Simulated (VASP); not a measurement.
# AlNi in VASP: notebook

Runs on AlNi. Level: PBE. Tasks: single point, relaxation of cell and atoms.

All numbers are computed with VASP 6.6.1; they aren't measurements. Logs are shortened: lines on timing, memory, paths and dates and some standing lists are left out, and cuts for length are marked.

### 1 The cell of the first run

The typed cell holds 8 atoms: a = 4.617 Å, b = 4.111 Å, c = 5.710 Å, α = 90.02°, β = 108.01°, γ = 106.07°.

### 2 Single point, PBE

The input, INCAR:

```
SYSTEM = AlNi
ALGO     = Normal         ! electronic algorithm
EDIFF    = 1E-6           ! SCF threshold, eV
ENCUT    = 600            ! plane-wave cutoff, eV
GGA      = PE             ! functional
GGA_COMPAT= .False.      
ISIF     = 2              ! what is computed and relaxed
ISMEAR   = 0              ! smearing method
LASPH    = .True.         ! aspherical terms in the spheres
LCHARG   = .False.        ! write CHGCAR
LREAL    = .False.        ! projectors in reciprocal space
LWAVE    = .False.        ! write WAVECAR
NBANDS   = 36             ! bands
NELM     = 120            ! most SCF steps
PREC     = Accurate       ! precision mode
SIGMA    = 0.1            ! smearing width, eV
```

The input, KPOINTS:

```
k-points
0
Gamma
  6 4 4
  0 0 0
```

The input, POSCAR:

```
AlNi
1.0
   -1.6830039308     -3.8768797673     -1.8582851838
   -3.1737995835      1.8472139166      1.8485288398
    0.0008741909      4.0371964404     -4.0380779048
Al Ni
4 4
Direct
    0.5173956735      0.3077583423      0.8794254036
    0.5173956735      0.3077583423      0.3794254036
   -0.0173956735     -0.0577583423      0.4955745964
   -0.0173956735     -0.0577583423     -0.0044254036
    0.5045476933      0.8028890603      0.6261038671
   -0.0045476933      0.4471109397      0.7488961329
    0.5045476933      0.8028890603      0.1261038671
   -0.0045476933      0.4471109397      0.2488961329
```

Potentials or basis: VASP PAW PBE potentials, release 64 (Al, Ni).

Started as:

```bash
$ cat potpaw_PBE.64/Al/POTCAR potpaw_PBE.64/Ni/POTCAR > POTCAR
$ mpirun -np 1 vasp_std > vasp.out
```

OUTCAR:

```text
SYSTEM = AlNi
   EDIFF = 1E-6
   ENCUT = 600
   GGA = PE
   ISIF = 2
   ISMEAR = 0
   LASPH = .True.
   LREAL = .False.
   NELM = 120
   PREC = Accurate

 ion  position               nearest neighbor table
   1  0.517  0.308  0.879-   8 2.46   6 2.46   7 2.50   5 2.50   5 2.51   7 2.51   6 2.52   4 2.78
                             3 2.78   4 2.81   2 2.86   2 2.86   4 2.87
   2  0.517  0.308  0.379-   6 2.46   8 2.46   5 2.50   7 2.50   7 2.51   5 2.51   8 2.52   3 2.78
                             4 2.78   3 2.81   1 2.86   1 2.86   3 2.87
   3  0.983  0.942  0.496-   7 2.46   5 2.46   8 2.50   6 2.50   6 2.51   8 2.51   5 2.52   2 2.78
                             1 2.78   2 2.81   4 2.86   4 2.86   2 2.87
   4  0.983  0.942  0.996-   5 2.46   7 2.46   6 2.50   8 2.50   8 2.51   6 2.51   7 2.52   1 2.78
                             2 2.78   1 2.81   3 2.86   3 2.86   1 2.87
   5  0.505  0.803  0.626-   4 2.46   3 2.46   2 2.50   1 2.50   1 2.51   2 2.51   3 2.52   8 2.70
                             6 2.70   7 2.86   7 2.86   6 2.89   6 2.94
   6  0.995  0.447  0.749-   2 2.46   1 2.46   4 2.50   3 2.50   3 2.51   4 2.51   1 2.52   7 2.70
                             5 2.70   8 2.86   8 2.86   5 2.89   5 2.94
   7  0.505  0.803  0.126-   3 2.46   4 2.46   1 2.50   2 2.50   2 2.51   1 2.51   4 2.52   6 2.70
                             8 2.70   5 2.86   5 2.86   8 2.89   8 2.94
   8  0.995  0.447  0.249-   1 2.46   2 2.46   3 2.50   4 2.50   4 2.51   3 2.51   2 2.52   5 2.70
                             7 2.70   6 2.86   6 2.86   7 2.89   7 2.94

  LATTYP: Found a triclinic cell.
 ALAT       =     4.1112360576
 B/A-ratio  =     2.4354326080
 C/A-ratio  =     3.1305709884
 COS(alpha) =     0.0001463129
 COS(beta)  =     0.5391813339
 COS(gamma) =     0.8214452833

  Lattice vectors:

 A1 = (   3.1737995835,  -1.8472139166,  -1.8485288398)
 A2 = (   6.3484733579,   0.3427686072,  -7.7351355844)
 A3 = (   8.0288547160,  -7.8919409467,   6.2373833138)

Analysis of symmetry for initial positions (statically):
=====================================================================
 Subroutine PRICEL returns following result:

  LATTYP: Found a triclinic cell.
 ALAT       =     8.7539262816
 B/A-ratio  =     0.3261440162
 C/A-ratio  =     0.9759453676
 COS(alpha) =     0.0001186934
 COS(beta)  =     0.5307728996
 COS(gamma) =     0.8155151129

  Lattice vectors:

 A1 = (   4.8576777052,   6.0668622911,  -4.0283215608)
 A2 = (   0.0004370954,   2.0185982202,  -2.0190389524)
 A3 = (   6.5393703496,   3.8879473978,   3.8870804802)

   2 primitive cells build up your supercell.

 Routine SETGRP: Setting up the symmetry group for a
 triclinic supercell.

 Subroutine GETGRP returns: Found  2 space group operations
 (whereof  1 operations were pure point group operations)
 out of a pool of  2 trial point group operations.

The static configuration has the point symmetry C_1 .
 The point group associated with its full space group is S_2 .

Analysis of symmetry for dynamics (positions and initial velocities):
=====================================================================
 Subroutine PRICEL returns following result:

  LATTYP: Found a triclinic cell.
 ALAT       =     8.7539262816
 B/A-ratio  =     0.3261440162
 C/A-ratio  =     0.9759453676
 COS(alpha) =     0.0001186934
 COS(beta)  =     0.5307728996
 COS(gamma) =     0.8155151129

  Lattice vectors:

 A1 = (   4.8576777052,   6.0668622911,  -4.0283215608)
 A2 = (   0.0004370954,   2.0185982202,  -2.0190389524)
 A3 = (   6.5393703496,   3.8879473978,   3.8870804802)

   2 primitive cells build up your supercell.

 Routine SETGRP: Setting up the symmetry group for a
 triclinic supercell.

 Subroutine GETGRP returns: Found  2 space group operations
 (whereof  1 operations were pure point group operations)
 out of a pool of  2 trial point group operations.

The dynamic configuration has the point symmetry C_1 .
 The point group associated with its full space group is S_2 .

 Subroutine INISYM returns: Found  2 space group operations
 (whereof  1 operations are pure point group operations),
 and found     2 'primitive' translations

----------------------------------------------------------------------------------------

                                     Primitive cell

  volume of cell :      49.3038

  direct lattice vectors                    reciprocal lattice vectors
     4.857677705  6.066862291 -4.028321561     0.318360279 -0.267828098 -0.267700713
     0.000437095  2.018598220 -2.019038952    -0.795968784  0.917269508  0.421611818
     6.539370350  3.887947398  3.887080480    -0.083516254  0.198890960  0.198829464

  length of vectors
     8.753926282  2.855040675  8.543353803     0.494720961  1.285576206  0.293369621

  position of ions in fractional coordinates (direct lattice)
     0.901878989  0.745455498  0.790362669
     0.098121011  0.754544502  0.959637331
     0.898769573  0.753009956  0.298341367
     0.101230427  0.746990044  0.451658633

  ion indices of the primitive-cell ions
   primitive index   ion index
                 1           1
                 2           4
                 3           7
                 4           6

----------------------------------------------------------------------------------------

 KPOINTS: k-points

Automatic generation of k-mesh.
 Grid dimensions read from file:
 generate k-points for:    6    4    4

 Generating k-lattice:

  Cartesian coordinates                     Fractional coordinates (reciprocal lattice)
    -0.025221295 -0.021658970 -0.021659702     0.166666667  0.000000000  0.000000000
    -0.058711006  0.017234284  0.017217812    -0.000000000  0.250000000  0.000000000
    -0.009466496  0.022840294 -0.039077384     0.000000000 -0.000000000  0.250000000

  Length of vectors
     0.039678299  0.063564580  0.046242140

  Shift w.r.t. Gamma in fractional coordinates (k-lattice)
     0.000000000  0.000000000  0.000000000

 Subroutine IBZKPT returns following result:
 ===========================================

 Found     52 irreducible k-points:

 Following reciprocal coordinates:
            Coordinates               Weight
  0.000000  0.000000  0.000000      1.000000
  0.166667 -0.000000  0.000000      2.000000
  0.333333 -0.000000  0.000000      2.000000
  0.500000  0.000000  0.000000      1.000000
  0.000000  0.250000  0.000000      2.000000
  0.166667  0.250000 -0.000000      2.000000
[... 16 lines left out ...]
  0.333333  0.250000  0.250000      2.000000
  0.500000  0.250000  0.250000      2.000000
 [... further k-points ...]
   k-points           NKPTS =     52   k-points in BZ     NKDIM =     52   number of bands    NBANDS=     36
   number of dos      NEDOS =    301   number of ions     NIONS =      8
   total plane-waves  NPLWV =  69120
   dimension x,y,z NGX =    40 NGY =   36 NGZ =   48
   dimension x,y,z NGXF=    80 NGYF=   72 NGZF=   96
   ions per type =               4   4
   NGX,Y,Z   is equivalent  to a cutoff of  14.40, 14.56, 13.97 a.u.
   NGXF,Y,Z  is equivalent  to a cutoff of  28.81, 29.11, 27.95 a.u.
 SYSTEM =  AlNi
   PREC   = accura    normal or accurate (medium, high low for compatibility)
   ISTART =      0    job   : 0-new  1-cont  2-samecut
   ICHARG =      2    charge: 1-file 2-atom 10-const
   ISPIN  =      1    spin polarized calculation?
   LNONCOLLINEAR =      F non collinear calculations
   LSORBIT =      F    spin-orbit coupling
   LASPH  =      T    aspherical Exc in radial PAW
   ENCUT  =  600.0 eV  44.10 Ry    6.64 a.u.   9.22  8.21 11.40*2*pi/ulx,y,z
   NELM   =    120;   NELMIN=  2; NELMDL= -5     # of ELM steps
   EDIFF  = 0.1E-05   stopping-criterion for ELM
   LREAL  =      F    real-space projection
   EDIFFG = 0.1E-04   stopping-criterion for IOM
   NSW    =      0    number of steps for IOM
   IBRION =     -1    ionic relax: 0-MD 1-quasi-New 2-CG
   NFREE  =      0    steps in history (QN), initial steepest desc. (CG)
   ISIF   =      2    stress and relaxation
   ISYM   =      2    0-nonsym 1-usesym 2-fastsym
   POTIM  = 0.5000    time-step for ionic-motion
   TEBEG  =    0.0;   TEEND  =   0.0 temperature during run
   PSTRESS=    0.0 pullay stress
   NELECT =      52.0000    total number of electrons
   NUPDOWN=      -1.0000    fix difference up-down
   EMIN   =  10.00;   EMAX   =-10.00  energy-range for DOS
   EFERMI =   0.00;   METHOD = LEGACY
   ISMEAR =     0;   SIGMA  =   0.10  broadening in eV -4-tet -1-fermi 0-gaus
   EFERMI_NEDOS =   21; number of points for ismear=-14 and -15
   IALGO  =     38    algorithm
   IMIX   =      4    mixing-type and parameters
     AMIX     =   0.40;   BMIX     =  1.00
     AMIX_MAG =   1.60;   BMIX_MAG =  1.00
  volume/ion in A,a.u.               =      12.33        83.18
  Fermi-wavevector in a.u.,A,eV,Ry     =   1.322632  2.499413 23.801439  1.749356
  Thomas-Fermi vector in A             =   2.452299
   LORBIT       =      0    0 simple, 1 ext, 2 COOP (PROOUT), +10 PAW based schemes
   GGA     = PE    functional components
   LHFCALC =     F    Hartree Fock is set to
   AEXX    =    0.0000 exact exchange contribution
   IVDW    =     0    specifies the selected vdW correction
   LEPSILON=     F    determine dielectric tensor
   LRPA    =     F    only Hartree local field effects (RPA)
 non-spin polarized calculation
 Gauss-broadening in eV      SIGMA  =   0.10
  energy-cutoff  :      600.00
  volume of cell :       98.61
 maximum number of plane-waves:      3318
 NGX is ok and might be reduce to    40

 number of electron      52.0000014 magnetization

 Free energy of the ion-electron system (eV)
  ---------------------------------------------------
  ext. energy  EPLUGINS =         0.00000000
  ---------------------------------------------------
  free energy    TOTEN  =       -41.54619562 eV

  energy without entropy =      -41.52818172  energy(sigma->0) =      -41.53718867

 E-fermi :   9.4612     XC(G=0): -11.8967

 val. band max:        9.4587257940   @ k =  -0.3333   0.5000   0.2500
 cond. band min:       9.4619351665   @ k =  -0.1667  -0.2500   0.2500
 fundamental gap:      0.0032093725
 Fermi energy:         9.4611807787

 k-point     1 :       0.0000    0.0000    0.0000
  band No.  band energies     occupation
      1      -1.3513      2.00000
      2       3.3674      2.00000
      3       3.4014      2.00000
      4       4.6728      2.00000
      5       5.2202      2.00000
      6       5.9367      2.00000
[... 28 lines left out ...]
     35      15.0038      0.00000
     36      15.8546      0.00000
[... 866 lines left out ...]
      6       5.3231      2.00000
[... 28 lines left out ...]
     35      15.9896      0.00000
     36      16.3576      0.00000

 [... further k-points ...]
[... 5 lines left out ...]
  --------------------------------------------------------------------------------------
  -------------------------------------------------------------------------------------
  Total       -0.0760550      0.0956632      0.1253055      0.1481639     -0.1394402      0.1733729
  in kB       -1.2357419      1.5543360      2.0359652      2.4073685     -2.2656258      2.8169645
  external PRESSURE =       0.7848531 kB  Pullay stress =       0.0000000 kB

 VOLUME and BASIS-vectors are now :
 -----------------------------------------------------------------------------
  energy-cutoff  :      600.00
  volume of cell :       98.61
      direct lattice vectors                 reciprocal lattice vectors
    -1.683003931 -3.876879767 -1.858285184    -0.151327771 -0.129953822 -0.129958215
    -3.173799584  1.847213917  1.848528840    -0.234844025  0.068937138  0.068871249
     0.000874191  4.037196440 -4.038077905    -0.037865985  0.091361177 -0.156309536

 POSITION                                       TOTAL-FORCE (eV/Angst)
 -----------------------------------------------------------------------------------
     -1.84677      2.11303     -3.94376         0.005813      0.000358      0.001207
     -1.84721      0.09443     -1.92472         0.005813      0.000358      0.001207
     -4.64378     -0.06818     -2.08537        -0.005813     -0.000358     -0.001207
     -4.64334      1.95041     -4.10441        -0.005813     -0.000358     -0.001207
     -3.39682      2.05474     -1.98169        -0.010125      0.011244      0.008470
     -3.09374     -0.00990     -4.04744         0.010125     -0.011244     -0.008470
     -3.39725      0.03614      0.03735        -0.010125      0.011244      0.008470
     -3.09417     -2.02850     -2.02840         0.010125     -0.011244     -0.008470
 -----------------------------------------------------------------------------------
    total drift:                                0.000000     -0.000000      0.000000

  FREE ENERGIE OF THE ION-ELECTRON SYSTEM (eV)
  ---------------------------------------------------
  free  energy   TOTEN  =       -41.5461956187 eV

  energy  without entropy=      -41.5281817240  energy(sigma->0) =      -41.53718867
```

Wall time 5.2 min (1 thread of Oxide Virtual Turin-like, shared host); peak memory 0.31 GiB.

What came out:

- Free energy: -41.5462 eV
- Pressure: 0.1 GPa
- Largest force: 0.017 eV/Å
- Band gap on the k mesh: zero (bands 26 and 27 overlap by 1.22 eV)

Forces on the atoms (eV/Å):
```
Al   0.006  0.000  0.001
Al   0.006  0.000  0.001
Al  -0.006  0.000 -0.001
Al  -0.006  0.000 -0.001
Ni  -0.010  0.011  0.008
Ni   0.010 -0.011 -0.008
Ni  -0.010  0.011  0.008
Ni   0.010 -0.011 -0.008
```

Caveat: the k points lie up to 0.40 Å⁻¹ apart, too coarse for converged energies and pressures of a metal. Spin polarisation is off, so any magnetic state and its effect on volume and gap are missing.

### 3 Relaxation of cell and atoms, PBE

This run uses another cell than the first one, of 13.26 Å³/atom.

The input, INCAR:

```
SYSTEM = AlNi
PREC = Accurate ; ENCUT = 600
EDIFF = 1E-7 ; ISMEAR = 0
SIGMA = 0.1 ; LREAL = .False.
LASPH = .True. ; NELM = 120
ALGO = Normal ; ISIF = 3
LWAVE = .False. ; LCHARG = .False.
GGA = PE ; IBRION = 2
NSW = 100 ; EDIFFG = -0.05
GGA_COMPAT = .False. ; NELMIN = 4
```

The input, KPOINTS:

```
Automatic mesh
0
Gamma
  6 4 4
  0 0 0
```

The input, POSCAR:

```
AlNi
1.0
   -1.8785188900     -3.7570377800     -1.8785188900
   -3.7570377800      1.8785188900      1.8785188900
    0.0000000000      3.7570377800     -3.7570377800
Al Ni
4 4
Direct
    0.5000000000      0.2500000000      0.8750000000
    0.5000000000      0.2500000000      0.3750000000
    0.0000000000      0.0000000000      0.5000000000
    0.0000000000      0.0000000000      0.0000000000
    0.5000000000      0.7500000000      0.6250000000
    0.0000000000      0.5000000000      0.7500000000
    0.5000000000      0.7500000000      0.1250000000
    0.0000000000      0.5000000000      0.2500000000
```

Potentials or basis: VASP PAW PBE potentials, release 64 (Al, Ni).

Started as:

```bash
$ cat potpaw_PBE.64/Al/POTCAR potpaw_PBE.64/Ni/POTCAR > POTCAR
$ mpirun -np 1 vasp_std > vasp.out
```

It took 42 min on 1 thread of Oxide Virtual Turin-like, shared host; peak memory 0.33 GiB.

Results (log left out):

```yaml
Free_energy: -41.5481 eV
Relaxed_volume: 12.33 Å³/atom
Relaxed_cell: a = 4.621 Å, b = 4.082 Å, c = 5.764 Å, α = 90.03°, β = 108.10°, γ = 106.41°
Space_group_after_relaxing_to_0.1_Å: C2/m (No. 12)
Energy_gained_by_relaxing: 196.9 meV/atom
Ionic_steps: 12
Pressure_after_relaxing: 0.0 GPa
Largest_force_after_relaxing: 0.033 eV/Å
Band_gap_on_the_k_mesh: zero (bands 26 and 27 overlap by 1.35 eV)
```

Forces on the atoms (eV/Å):
```
Al  -0.022  0.004  0.016
Al  -0.022  0.004  0.016
Al   0.022 -0.004 -0.016
Al   0.022 -0.004 -0.016
Ni  -0.020 -0.025 -0.010
Ni   0.020  0.025  0.010
Ni  -0.020 -0.025 -0.010
Ni   0.020  0.025  0.010
```

Stress tensor (GPa, compression positive):
```
-0.02 -0.02  0.02
-0.02  0.02 -0.07
 0.02 -0.07  0.02
```

Step by step:
```tsv
step	energy change (eV)	largest force (eV/Å)	pressure (GPa)	volume (Å³)
1	0.0000	1.1511	-7.89	106.06
2	-0.6975	0.7821	4.85	96.22
3	-0.7004	0.7537	6.13	95.54
4	-1.1114	0.5859	1.79	97.94
5	-1.2624	0.5831	-1.36	100.25
6	-1.5082	0.3121	-1.48	99.72
7	-1.5542	0.2046	-1.04	99.34
8	-1.5547	0.1966	-0.95	99.29
9	-1.5712	0.0418	1.42	97.77
10	-1.5721	0.0568	0.95	98.05
11	-1.5742	0.0657	-0.57	99.05
12	-1.5755	0.0334	0.01	98.67
```

Final structure:
```cif
data_structure
_symmetry_space_group_name_H-M 'P 1'
_symmetry_Int_Tables_number 1
_cell_length_a 4.6213
_cell_length_b 4.0818
_cell_length_c 5.7638
_cell_angle_alpha 90.034
_cell_angle_beta 108.101
_cell_angle_gamma 106.405
_cell_volume 98.67
loop_
_atom_site_label
_atom_site_type_symbol
_atom_site_fract_x
_atom_site_fract_y
_atom_site_fract_z
_atom_site_occupancy
Al1 Al 0.51800 0.30520 0.87988 1
Al2 Al 0.51800 0.30520 0.37988 1
Al3 Al 0.98200 0.94480 0.49512 1
Al4 Al 0.98200 0.94480 0.99512 1
Ni1 Ni 0.50337 0.80090 0.62627 1
Ni2 Ni 0.99663 0.44910 0.74873 1
Ni3 Ni 0.50337 0.80090 0.12627 1
Ni4 Ni 0.99663 0.44910 0.24873 1
```

Levels at points of the mesh, in eV from the Fermi level:
```tsv
k point	band 24	band 25	band 26	band 27	band 28	band 29
(0.00, 0.00, 0.00)	-0.72	-0.38	-0.26	1.27	1.36	1.92
(0.50, 0.00, 0.00)	-0.89	-0.71	-0.39	1.35	1.66	2.58
(0.00, 0.50, 0.00)	-0.96	-0.59	-0.51	-0.31	0.40	1.28
(0.50, 0.50, 0.00)	-1.30	-1.21	-0.52	-0.30	-0.24	1.30
(0.00, 0.00, 0.50)	-0.75	0.75	0.75	1.96	1.96	2.68
(0.50, 0.00, 0.50)	-0.91	0.32	0.32	1.13	1.13	2.37
(0.00, 0.50, 0.50)	-1.03	-0.57	-0.57	1.63	1.63	2.77
(0.50, 0.50, 0.50)	-1.32	-0.84	-0.84	0.36	0.36	2.88
```

Caveat: the relaxation stopped at a loose force limit of 0.05 eV/Å, so its end isn't a converged minimum. Spin polarisation is off, so any magnetic state and its effect on volume and gap are missing.
